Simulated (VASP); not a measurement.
# MgTe (F-43m) in VASP: further runs

The runs below take MgTe through elastic constants, with r2SCAN.

Program: VASP 6.6.1. These are calculated values, not measurements. Logs are shortened: lines on timing, memory, paths and dates and some standing lists are left out, and cuts for length are marked.

## (1) The cell of the first run

Symmetry: F-43m, No. 216, cubic system. Conventional cell: a = 6.362 Å, b = 6.362 Å, c = 6.362 Å, α = 90.00°, β = 90.00°, γ = 90.00°. Mg (site symmetry -43m) has 4 Te at 2.75 Å within 3.6 Å. Te (site symmetry -43m) has 4 Mg at 2.75 Å within 3.6 Å.

## (2) Elastic constants, r2SCAN

The input, INCAR:

```
ALGO     = Normal         # electronic algorithm
EDIFF    = 1E-8           # SCF threshold, eV
ENCUT    = 660            # plane-wave cutoff, eV
GGA_COMPAT= False        
IBRION   = 6              # ionic algorithm
ISIF     = 3              # what is computed and relaxed
ISMEAR   = 0              # smearing method
KPAR     = 4            
LASPH    = True           # aspherical terms in the spheres
LCHARG   = True           # write CHGCAR
LMIXTAU  = True         
LREAL    = False          # projectors in reciprocal space
LWAVE    = False          # write WAVECAR
METAGGA  = R2SCAN         # meta-GGA
NBANDS   = 11             # bands
NELM     = 120            # most SCF steps
NFREE    = 2            
NSW      = 1              # ionic steps
POTIM    = 0.015          # step
PREC     = Accurate       # precision mode
SIGMA    = 0.01           # smearing width, eV
```

The input, KPOINTS:

```
k-points
0
Gamma
  8 8 8
```

The input, POSCAR:

```
MgTe
1.0
    0.0000000000      3.1811221889      3.1811221889
    3.1811221889      0.0000000000      3.1811221889
    3.1811221889      3.1811221889      0.0000000000
Mg Te
1 1
Direct
    0.0000000000      0.0000000000      0.0000000000
    0.2500000000      0.2500000000      0.2500000000
```

Potentials or basis: VASP PAW PBE potentials, release 64 (Mg, Te).

The run is started by

```console
> cat potpaw_PBE.64/Mg/POTCAR potpaw_PBE.64/Te/POTCAR > POTCAR
> mpirun -np 4 vasp_std > vasp.out
```

OUTCAR:

```text
EDIFF = 1E-8
   ENCUT = 660
   IBRION = 6
   ISIF = 3
   ISMEAR = 0
   LASPH = True
   LREAL = False
   METAGGA = R2SCAN
   NELM = 120
   NFREE = 2
   NSW = 1
   POTIM = 0.015
   PREC = Accurate

 ion  position               nearest neighbor table
   1  0.000  0.000  0.000-   2 2.75   2 2.75   2 2.75   2 2.75
   2  0.250  0.250  0.250-   1 2.75   1 2.75   1 2.75   1 2.75

  LATTYP: Found a face centered cubic cell.
 ALAT       =     6.3622443778

  Lattice vectors:

 A1 = (   0.0000000000,   3.1811221889,   3.1811221889)
 A2 = (   3.1811221889,   0.0000000000,   3.1811221889)
 A3 = (   3.1811221889,   3.1811221889,   0.0000000000)

Analysis of symmetry for initial positions (statically):
=====================================================================
 Subroutine PRICEL returns:
 Original cell was already a primitive cell.

 Routine SETGRP: Setting up the symmetry group for a
 face centered cubic supercell.

 Subroutine GETGRP returns: Found 24 space group operations
 (whereof 24 operations were pure point group operations)
 out of a pool of 48 trial point group operations.

The static configuration has the point symmetry T_d .

Analysis of symmetry for dynamics (positions and initial velocities):
=====================================================================
 Subroutine PRICEL returns:
 Original cell was already a primitive cell.

 Routine SETGRP: Setting up the symmetry group for a
 face centered cubic supercell.

 Subroutine GETGRP returns: Found 24 space group operations
 (whereof 24 operations were pure point group operations)
 out of a pool of 48 trial point group operations.

The dynamic configuration has the point symmetry T_d .

 Subroutine INISYM returns: Found 24 space group operations
 (whereof 24 operations are pure point group operations),
 and found     1 'primitive' translations

----------------------------------------------------------------------------------------

                                     Primitive cell

  volume of cell :      64.3830

  direct lattice vectors                    reciprocal lattice vectors
     0.000000000  3.181122189  3.181122189    -0.157177238  0.157177238  0.157177238
     3.181122189  0.000000000  3.181122189     0.157177238 -0.157177238  0.157177238
     3.181122189  3.181122189  0.000000000     0.157177238  0.157177238 -0.157177238

  length of vectors
     4.498786143  4.498786143  4.498786143     0.272238962  0.272238962  0.272238962

  position of ions in fractional coordinates (direct lattice)
     0.000000000  0.000000000  0.000000000
     0.250000000  0.250000000  0.250000000

  ion indices of the primitive-cell ions
   primitive index   ion index
                 1           1
                 2           2

----------------------------------------------------------------------------------------

 KPOINTS: k-points

Automatic generation of k-mesh.
 Grid dimensions read from file:
 generate k-points for:    8    8    8

 Generating k-lattice:

  Cartesian coordinates                     Fractional coordinates (reciprocal lattice)
    -0.019647155  0.019647155  0.019647155     0.125000000  0.000000000  0.000000000
     0.019647155 -0.019647155  0.019647155     0.000000000  0.125000000  0.000000000
     0.019647155  0.019647155 -0.019647155     0.000000000  0.000000000  0.125000000
[... 105 lines left out ...]
  free energy    TOTEN  =       -31.66282106 eV

  energy without entropy =      -31.66282106  energy(sigma->0) =      -31.66282106

------------------------ aborting loop because EDIFF is reached ----------------------------------------

  FORCE on cell =-STRESS in cart. coord.  units (eV):
  Direction    XX          YY          ZZ          XY          YZ          ZX
  --------------------------------------------------------------------------------------
  -------------------------------------------------------------------------------------
  Total        0.7687473      0.7687473      0.7687473      0.0000000     -0.0000000      0.0000000
  in kB       19.1303589     19.1303589     19.1303589      0.0000000     -0.0000000      0.0000000
  external PRESSURE =      19.1303589 kB  Pullay stress =       0.0000000 kB
[... 89 lines left out ...]
  FREE ENERGIE OF THE ION-ELECTRON SYSTEM (eV)
  ---------------------------------------------------
  free  energy   TOTEN  =       -31.6488004728 eV

  energy  without entropy=      -31.6488004728  energy(sigma->0) =      -31.64880047

[... ionic steps 4 to 14 ...]

--------------------------------------- Ionic step       15  -------------------------------------------

 number of electron       8.0000000 magnetization

------------------------ aborting loop because EDIFF is reached ----------------------------------------
[... 67 lines left out ...]
--------------------------------------- Ionic step       17  -------------------------------------------

 number of electron       8.0000000 magnetization

 Free energy of the ion-electron system (eV)
  ---------------------------------------------------
  ext. energy  EPLUGINS =         0.00000000
  ---------------------------------------------------
  free energy    TOTEN  =       -31.66226792 eV

  energy without entropy =      -31.66226792  energy(sigma->0) =      -31.66226792

 E-fermi :   2.0712     XC(G=0):  -8.3716

 val. band max:        1.9880629284   @ k =   0.0000   0.0000   0.0000
 cond. band min:       5.1217794308   @ k =   0.0000   0.5000   0.5000
 fundamental gap:      3.1337165024
 Fermi energy:         2.0711917122

 k-point     1 :       0.0000    0.0000    0.0000
  band No.  band energies     occupation
      1      -8.7020      2.00000
      2       1.9498      2.00000
      3       1.9692      2.00000
      4       1.9881      2.00000
      5       5.2975      0.00000
      6       8.0151      0.00000
      7       8.0207      0.00000
      8       8.0267      0.00000
      9      11.1774      0.00000
     10      11.1779      0.00000
     11      11.6670      0.00000
[... 309 lines left out ...]
 k-point    24 :      -0.3750    0.2500    0.1250
  band No.  band energies     occupation
      1      -7.8902      2.00000
      2      -1.1582      2.00000
      3       0.4130      2.00000
      4       1.1444      2.00000
      5       6.9049      0.00000
      6       7.3913      0.00000
      7       9.3667      0.00000
      8       9.8943      0.00000
      9      11.1231      0.00000
     10      12.8774      0.00000
     11      14.0278      0.00000

 [... further k-points ...]
[... 5 lines left out ...]
  --------------------------------------------------------------------------------------
  -------------------------------------------------------------------------------------
  Total        0.7687199      0.7706282      0.7706282      0.0000000      0.0970133      0.0000000
  in kB       19.1296773     19.1771657     19.1771657      0.0000000      2.4141872      0.0000000
  external PRESSURE =      19.1613363 kB  Pullay stress =       0.0000000 kB
[... 17 lines left out ...]
  FREE ENERGIE OF THE ION-ELECTRON SYSTEM (eV)
  ---------------------------------------------------
  free  energy   TOTEN  =       -31.6622679174 eV

  energy  without entropy=      -31.6622679174  energy(sigma->0) =      -31.66226792

 INTERNAL STRAIN TENSORS FROM STRAINED CELLS
 ============================================

 INTERNAL STRAIN TENSOR FOR ION    1 for displacements in x,y,z  (eV/Angst):
          X           Y           Z          XY          YZ          ZX
  --------------------------------------------------------------------------------
  x     0.00000    -0.00000    -0.00000    -0.00000     6.43876    -0.00000
  y     0.00000     0.00000     0.00000     0.00000     0.00000     6.43873
  z     0.00000    -0.00000    -0.00000     6.43868     0.00000     0.00000

 INTERNAL STRAIN TENSORS FROM DISPLACED ATOMS
 ============================================

 INTERNAL STRAIN TENSOR FOR ION    1 for displacements in x,y,z  (eV/Angst):
          X           Y           Z          XY          YZ          ZX
  --------------------------------------------------------------------------------
  x     0.00000    -0.00000    -0.00000     0.00000     6.44058     0.00000
  y    -0.00000     0.00000    -0.00000     0.00000     0.00000     6.44058
  z    -0.00000    -0.00000     0.00000     6.44058     0.00000     0.00000

 INTERNAL STRAIN TENSOR FOR ION    2 for displacements in x,y,z  (eV/Angst):
          X           Y           Z          XY          YZ          ZX
  --------------------------------------------------------------------------------
  x     0.00000     0.00000     0.00000     0.00000    -6.46754     0.00000
  y     0.00000     0.00000     0.00000     0.00000     0.00000    -6.46754
  z     0.00000     0.00000     0.00000    -6.46754     0.00000     0.00000

 Eigenvectors and eigenvalues of the dynamical matrix
 ----------------------------------------------------

   1 f  =    7.655184 THz    48.098940 2PiTHz  255.349455 cm-1    31.659283 meV
             X         Y         Z           dx          dy          dz
      0.000000  0.000000  0.000000     0.915623   -0.000000    0.000000
      1.590561  1.590561  1.590561    -0.402039    0.000000    0.000000
[... 21 lines left out ...]
   6 f/i=    0.017021 THz     0.106948 2PiTHz    0.567771 cm-1     0.070395 meV
             X         Y         Z           dx          dy          dz
      0.000000  0.000000  0.000000     0.156705   -0.353623   -0.109678
      1.590561  1.590561  1.590561     0.356887   -0.805359   -0.249787

--------------------------------------------------------------------------------------------------------

 ELASTIC MODULI CONTR FROM IONIC RELAXATION (kBar)
 Direction    XX          YY          ZZ          XY          YZ          ZX
 --------------------------------------------------------------------------------
 XX          -0.0000     -0.0000     -0.0000      0.0000      0.0000      0.0000
 YY          -0.0000     -0.0000     -0.0000      0.0000      0.0000      0.0000
 ZZ          -0.0000     -0.0000     -0.0000      0.0000      0.0000      0.0000
 XY           0.0000      0.0000      0.0000   -210.8792     -0.0000     -0.0000
 YZ           0.0000      0.0000      0.0000     -0.0000   -210.8792     -0.0000
 ZX           0.0000      0.0000      0.0000     -0.0000     -0.0000   -210.8792
 --------------------------------------------------------------------------------

 TOTAL ELASTIC MODULI (kBar)
 Direction    XX          YY          ZZ          XY          YZ          ZX
 --------------------------------------------------------------------------------
 XX         535.4624    388.3384    388.3384     -0.0000      0.0000      0.0000
 YY         388.3384    535.4624    388.3384      0.0000     -0.0000      0.0000
 ZZ         388.3384    388.3384    535.4624      0.0000      0.0000     -0.0000
 XY          -0.0000      0.0000      0.0000    188.7633     -0.0000     -0.0000
 YZ           0.0000     -0.0000      0.0000     -0.0000    188.7633     -0.0000
 ZX           0.0000      0.0000     -0.0000     -0.0000     -0.0000    188.7633
 --------------------------------------------------------------------------------
```

It took 38 min on 4 MPI ranks of Intel Xeon Platinum 8259CL at 2.50GHz (Skylake/Cascade Lake), shared host; peak memory 0.48 GiB.

What came out:

```yaml
Elastic_constants_C11_C12_C44: 55, 41, 19 GPa
Voigt_bulk_modulus: 46 GPa
Highest_phonon_frequency_at_Γ_LO-TO_splitting_left_out: 255 cm⁻¹
```

Phonon frequencies in cm⁻¹ (negative: imaginary):
```tsv
q point	frequencies
(0.000, 0.000, 0.000)	-1 -1 -1 255 255 255
```

Elastic tensor in Voigt notation (GPa, in the Cartesian axes of the cell as first typed):
```
55 41 41  0  0  0
41 55 41  0  0  0
41 41 55  0  0  0
 0  0  0 19  0  0
 0  0  0  0 19  0
 0  0  0  0  0 19
```

Clamped-ion elastic tensor (GPa):
```
55 41 41  0  0  0
41 55 41  0  0  0
41 41 55  0  0  0
 0  0  0 40  0  0
 0  0  0  0 40  0
 0  0  0  0  0 40
```

On the elastic constants: the cell is under a pressure of 1.9 GPa, the mean of the first three numbers on the first "in kB" line of OUTCAR. By convention, VASP's IBRION = 6 tables give the curvature of the energy in logarithmic strain, while the moduli and stability follow from the slopes of stress against strain. In a stressed cell the two differ by the pressure in the nine constants of the upper-left block (C11, C12, …, C33). So 1.9 GPa was added to those nine, and the others, such as C44, are unchanged. That makes C11 55 GPa in place of 54, and the Voigt bulk modulus 46 GPa in place of 44. The table in the OUTCAR excerpt is as VASP printed it.

Caveat: the cell is under stress, which shifts elastic constants; the PAW data sets were made with another functional, which shifts forces and pressure a little; spin-orbit coupling is left out, which moves the levels of the heavy elements.

## (3) Elastic constants, r2SCAN

This run uses another cell than the first one, of 26.48 Å³/atom.

The input, INCAR:

```
ALGO = Normal ; EDIFF = 1E-8
ENCUT = 660 ; GGA_COMPAT = F
IBRION = 6 ; ISIF = 3
ISMEAR = 0 ; LASPH = T
LCHARG = T ; LMIXTAU = T
LREAL = F ; LWAVE = F
METAGGA = R2SCAN ; NELM = 120
NFREE = 2 ; NSW = 1
POTIM = 0.015 ; PREC = Accurate
SIGMA = 0.01
```

KPOINTS is that of step 2.

The input, POSCAR:

```
MgTe
1.0
    0.0000000000      2.9805930928      2.9805930928
    2.9805930928      0.0000000000      2.9805930928
    2.9805930928      2.9805930928      0.0000000000
Mg Te
1 1
Direct
    0.0000000000      0.0000000000      0.0000000000
    0.2500000000      0.2500000000      0.2500000000
```

Potentials or basis: VASP PAW PBE potentials, release 64 (Mg, Te).

The run is started by

```console
> cat potpaw_PBE.64/Mg/POTCAR potpaw_PBE.64/Te/POTCAR > POTCAR
> mpirun -np 1 vasp_std > vasp.out
```

It took 26 min on 1 thread of Intel Xeon 6975P-C (Granite Rapids), shared host; peak memory 0.37 GiB.

The run converged. Its results:

| Item | Value |
| --- | --- |
| Elastic constants C11, C12, C44 | 93, 92, 8 GPa |
| Voigt bulk modulus | 93 GPa |
| Highest phonon frequency at Γ, LO-TO splitting left out | 337 cm⁻¹ |

Phonon frequencies in cm⁻¹ (negative: imaginary):
| q point | frequencies |
| --- | --- |
| (0.000, 0.000, 0.000) | -1 -1 -1 337 337 337 |

Elastic tensor in Voigt notation (GPa, in the Cartesian axes of the cell as first typed):
```
93 92 92  0  0  0
92 93 92  0  0  0
92 92 93  0  0  0
 0  0  0  8  0  0
 0  0  0  0  8  0
 0  0  0  0  0  8
```

Clamped-ion elastic tensor (GPa):
```
93 92 92  0  0  0
92 93 92  0  0  0
92 92 93  0  0  0
 0  0  0 74  0  0
 0  0  0  0 74  0
 0  0  0  0  0 74
```

On the elastic constants: here the cell is under a pressure of 15.0 GPa, so 15.0 GPa was added to the nine constants of the upper-left block (C11, C12, …, C33). That makes C11 93 GPa in place of 78, and the Voigt bulk modulus 93 GPa in place of 78.

Caveat: the cell is under stress, which shifts elastic constants; the PAW data sets were made with another functional, which shifts forces and pressure a little; spin-orbit coupling is left out, which moves the levels of the heavy elements.
